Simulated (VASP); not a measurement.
Here is a VASP 6.6.1 calculation.

INCAR

```
SYSTEM = La2O
  PREC = Accurate
  ENCUT = 520
  EDIFF = 1E-8
  ISMEAR = 0
  SIGMA = 0.1
  LREAL = .False.
  LASPH = .True.
  NELM = 60
  ALGO = Normal
  ISIF = 2
  LWAVE = .False.
  LCHARG = .False.
  GGA = PE
  IBRION = 8
  NSW = 1
```

KPOINTS

```
Automatic mesh
0
Gamma
  10 10 8
  0 0 0
```

Contents of POSCAR:

```
La2O
1.0
    3.6764984576      0.0000000000      0.0000000000
    0.0000000000      3.6764984576      0.0000000000
    0.0000000000      0.0000000000      5.1536400946
La O
2 1
Direct
    0.5000000000      0.5000000000      0.5000000000
    0.0000000000      0.0000000000      0.0000000000
    0.0000000000      0.0000000000      0.5000000000
```

Potentials or basis: VASP PAW PBE potentials, release 64 (La, O).

Command:

```sh
$ cat potpaw_PBE.64/La/POTCAR potpaw_PBE.64/O/POTCAR > POTCAR
$ mpirun -np 1 vasp_std > vasp.out
```

Q: What does it give for the highest phonon frequency at Γ, LO-TO splitting left out?

A: 274 cm⁻¹.

Phonon frequencies in cm⁻¹ (negative: imaginary):
| q point | frequencies |
| --- | --- |
| (0.000, 0.000, 0.000) | -1 -1 -1 101 101 104 267 274 274 |

Timing: the PBE phonon run behind this took 61 min on one MPI rank of Intel Xeon Platinum 8259CL (Skylake/Cascade Lake). The host was shared with other jobs.
